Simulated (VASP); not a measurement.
Here is a VASP 6.6.1 calculation.

INCAR

```
ALGO = Normal
EDIFF = 1E-6
ENCUT = 520
GGA = PE
ISIF = 2
ISMEAR = -1
ISPIN = 2
LASPH = True
LCHARG = False
LMAXMIX = 4
LORBIT = 11
LREAL = False
LWAVE = False
MAGMOM = 3
NBANDS = 16
NELM = 150
NUPDOWN = 3.0
PREC = Accurate
SIGMA = 0.05
```

File KPOINTS:

```
k-points
0
Gamma
  9 10 11
```

Contents of POSCAR:

```
V
1.0
   -1.3777151500      1.6411906100      1.6479345300
    1.5049757200     -1.4912590400      1.6252635300
    1.2725458600      1.3860897500     -1.4980029600
V
1
Direct
    0.0000000000      0.0000000000      0.0000000000
```

Potentials or basis: VASP PAW PBE potentials, release 64 (V_sv).

Command:

```sh
$ cat potpaw_PBE.64/V_sv/POTCAR > POTCAR
$ mpirun -np 1 vasp_std > vasp.out
```

**Question.** Predict the pressure.

**Answer.** 42.8 GPa.

Stress tensor (GPa, compression positive):
```
 43.57   8.95 -12.47
  8.95  36.97 -17.33
-12.47 -17.33  47.72
```

Caveat: the stress differs along the axes, from 37 to 48 GPa; the total moment is fixed, so each spin has its own Fermi level and the state may be an excited one.

The PBE single point behind this needed 63 s of wall time on one MPI rank of AMD EPYC 9R45 (Zen 5). The host was shared with other jobs, which can slow a run.
